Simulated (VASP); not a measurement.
**Ta: electric field gradients with PBEsol**

The system is Ta.

```xyz
1
Lattice="-1.6183 1.6513 1.6513 1.6513 -1.6183 1.6513 1.6513 1.6513 -1.6183" Properties=species:S:1:pos:R:3 pbc="T T T"
Ta    0.0000    0.0000    0.0000
```

This cell differs from its parent crystal: equal xy, yz and zx shear strains of +2 %.

```
Program                : VASP 6.6.1
Task                   : electric field gradients
Functional             : PBEsol
Potentials or basis    : VASP PAW PBE potentials, release 64 (Ta_pv)
Cutoff                 : 400 eV
k mesh                 : 15 × 15 × 15
Occupations            : fermi-dirac, width 0.05 eV
Spin                   : no spin polarisation
Dipole correction      : no
Further INCAR settings : ALGO = Normal; EDIFF = 1e-08; NBANDS = 12
```

```
Pressure                                : -3.7 GPa
Band gap on the k mesh                  : zero (an odd number of electrons rules out a gap without spin polarisation)
Largest electric field gradient by atom : Ta -33.1 V/Å²
```

Stress tensor (GPa, compression positive):
```
-3.72 -1.44 -1.44
-1.44 -3.72 -1.44
-1.44 -1.44 -3.72
```

Levels at points of the mesh, in eV from the Fermi level:
| k point | band 4 | band 5 | band 6 | band 7 | band 8 | band 9 |
| --- | --- | --- | --- | --- | --- | --- |
| (0.00, 0.00, 0.00) | -7.93 | 0.54 | 0.54 | 1.05 | 4.02 | 4.02 |

Electric field gradients, principal values (V/Å²):
```
atom   least  middle  greatest (by size)
1 Ta  16.565  16.565             -33.131
```

Run time: 22 s on 1 thread of Intel Xeon 8481C (shared host), peak memory 0.17 GiB.

Caveat: the cell differs from its parent crystal (equal xy, yz and zx shear strains of +2 %); the cell stands under tension; without QUAD_EFG the Cq values of the log hold for a quadrupole moment of 1 mb, not for the nuclei; the PAW data sets were made with another functional, which shifts forces and pressure a little; spin-orbit coupling is left out, which moves the levels of the heavy elements.
